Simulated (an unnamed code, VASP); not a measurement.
# Two plane-wave programs on Te2Mo

Contents of POSCAR:

```
Te2Mo
1.0
    3.7038156058      0.0000000000      0.0000000000
   -1.8519078029      3.2075984055      0.0000000000
    0.0000000000      0.0000000000     31.5341825584
Mo Te
1 2
Direct
    0.3333333333      0.6666666667      0.2854045759
    0.6666666667      0.3333333333      0.3406346220
    0.6666666667      0.3333333333      0.2301745298
```

File INCAR.step1:

```
PREC     = Accurate       # precision mode
ENCUT    = 520            # plane-wave cutoff, eV
ISMEAR   = 0              # smearing method
SIGMA    = 0.01           # smearing width, eV
LREAL    = False          # projectors in reciprocal space
LASPH    = True           # aspherical terms in the spheres
NELM     = 60             # most SCF steps
LDIPOL   = True         
IDIPOL   = 3            
DIPOL    = 0.5 0.5 0.285
NBANDS   = 20             # bands
GGA      = PE             # functional
ALGO     = Normal         # electronic algorithm
EDIFF    = 1E-4           # SCF threshold, eV
LWAVE    = True           # write WAVECAR
LCHARG   = False          # write CHGCAR
```

File INCAR.step2:

```
PREC     = Accurate       # precision mode
ENCUT    = 520            # plane-wave cutoff, eV
EDIFF    = 1E-7           # SCF threshold, eV
ISMEAR   = 0              # smearing method
SIGMA    = 0.01           # smearing width, eV
LREAL    = False          # projectors in reciprocal space
LASPH    = True           # aspherical terms in the spheres
NELM     = 60             # most SCF steps
ALGO     = Normal         # electronic algorithm
ISIF     = 2              # what is computed and relaxed
LWAVE    = False          # write WAVECAR
LCHARG   = True           # write CHGCAR
LDIPOL   = True         
IDIPOL   = 3            
DIPOL    = 0.5 0.5 0.285
METAGGA  = R2SCAN         # meta-GGA
LMIXTAU  = True         
LELF     = True           # ELF
LVHAR    = True         
LVACPOTAV= True         
NBANDS   = 20             # bands
ISTART   = 1
```

KPOINTS

```
regular mesh
0
Gamma
  12 12 1
```

Input for the unnamed code:

```yaml
crystal:
  lattice:
    - [3.7038156058, 0.0, 0.0]
    - [-1.8519078029, 3.2075984055, 0.0]
    - [0.0, 0.0, 31.5341825584]
  atoms:
    - { symbol: Mo, position: [0.3333333333, 0.6666666667, 0.2854045759] }
    - { symbol: Te, position: [0.6666666667, 0.3333333333, 0.340634622] }
    - { symbol: Te, position: [0.6666666667, 0.3333333333, 0.2301745298] }
  periodic: [true, true, false]
kpoints:
  mp_grid: { grid: [12, 12, 1] }
  band_path:
    path: [[0.0, 0.0, 0.0], [0.5, 0.0, 0.0], [0.3333333333, 0.3333333333, 0.0]]
    npoints: 1
hamiltonian:
  xc: r2scan
scf:
  occupations: { method: fixed }
  n_extra_bands: 4
output:
  forces: true
  stress: true
  eigenvalues: true
```

Change from the starting cell: hydrostatic strain +4.0%.

Alike in both runs: task single point; functional r2SCAN; k mesh 12 × 12 × 1; no spin polarisation.

|  | VASP | unnamed code |
| --- | --- | --- |
| version | VASP 6.6.1 | unnamed code |
| potentials or method | VASP PAW PBE potentials, release 64 (Mo_sv, Te) | plane waves, PAW |
| plane-wave cutoff (eV) | 520 | 500 |
| occupations | gaussian, width 0.01 eV | fixed |
| valence electrons in the cell | 26 | 46 |

```tsv
	VASP	unnamed code	unnamed code less VASP
gap on the k mesh at the Fermi level (eV)	0.82	0.83	+0.009
rms of the force components (eV/Å)	0.013	0.000	-0.0126
```

VASP's potentials were made for PBE, not for r2SCAN. Atom by atom the forces differ by 0.013 eV/Å (rms over components). VASP's potentials hold 26 valence electrons a cell and the unnamed code's 46, so a difference there can come from the potentials and not from the codes.

Neither program's run includes spin-orbit coupling.

Cost of the runs:

- unnamed code: 19 s of wall time on 2 threads of an AMD EPYC 7R13 (Zen 3), started by `dft run input.yaml --threads 2 --pin off --max-ram 29491MiB --backend cpu --events-out ev --progress --plain --runs-dir out`.

Each time is that of a single run on a shared host, so it is rough. A time includes anything else that the run computed. The unnamed code was a development build. These times show the scale of the cost.
